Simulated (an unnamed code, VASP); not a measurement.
# One calculation of TiSi31, two programs

```xyz
32
Lattice="-5.4338 5.4338 -5.4338 5.4338 -5.4338 -5.4338 -5.4338 -5.4338 5.4338" Properties=species:S:1:pos:R:3 pbc="T T T"
Ti   -1.3623   -6.7895    1.3511
Si   -1.3681    1.3366   -6.7698
Si   -1.3613   -1.3596   -4.0783
Si   -4.0992   -4.0494    1.3517
Si   -1.3656   -4.0547   -1.3784
Si    1.3370   -1.3637   -1.3379
Si   -4.0545    1.3856   -4.0658
Si   -6.7955   -1.3513    1.3562
Si   -4.0551   -1.3471   -1.3379
Si   -1.3512    1.3358   -1.3829
Si   -1.3605   -1.3551    1.3567
Si   -4.0599   -4.0882   -4.0800
Si   -6.7863    1.3788   -1.3393
Si    1.3375   -1.3486   -6.8120
Si    1.3363   -4.0909   -4.0666
Si    1.3782   -6.7980   -1.3794
Si    2.6412   -2.7945   -5.5127
Si    2.7250   -5.4360   -2.7285
Si   -2.7147   -2.7072   -5.4256
Si   -0.0053   -0.0095   -5.4211
Si   -2.7101   -5.4393   -2.7216
Si   -0.0074   -2.7028   -2.7264
Si    0.0783   -5.3553   -0.0731
Si   -2.7061    2.7303   -5.4297
Si   -5.3667   -2.7845   -2.6388
Si   -2.7130   -0.0103   -2.7312
Si   -2.7069   -2.7110    0.0087
Si   -0.0097   -0.0009    0.0115
Si   -2.7936   -5.3578    2.7893
Si   -5.4480    2.7257   -2.7261
Si   -5.4437   -0.0061    0.0046
Si   -5.4495   -2.7005    2.7116
```

Alike in both runs: functional PBEsol; k mesh 3 × 3 × 3; occupations gaussian, width 0.02 eV; collinear spin.

The unnamed code relaxed the structure, and its values are those at the end. VASP's run is a single point on that final structure, the one shown.

```csv
,VASP,unnamed code
version,VASP 6.6.1,unnamed code
potentials or method,"VASP PAW PBE potentials, release 64 (Ti_sv, Si)","scalar-relativistic, plane waves, PAW"
plane-wave cutoff (eV),520,420
valence electrons in the cell,136,136
```

```tsv
	VASP	unnamed code	unnamed code less VASP
gap on the k mesh at the Fermi level (eV)	0.35	0.35	+0.003
least direct gap on the mesh (eV)	0.35	0.35	+0.003
rms of the force components (eV/Å)	0.010	0.010	0.0000
net moment per atom (μB)	0.00	0.00	0.000
```

VASP's potentials were made for PBE, not for PBEsol. The unnamed code's warnings: seeded moment not kept.

How long it took:

- unnamed code: 5.6 min of wall time on 4 threads of an Arm Neoverse V1, started by `dft run input.yaml --threads 4 --pin off --max-ram 10240MiB --backend cpu --events-out ev --progress --plain --runs-dir out`.

Each run was timed once on a shared host, so it is rough. The unnamed code's time covers its whole relaxation, of 4 steps. The unnamed code was a development build. These times show the scale of the cost.
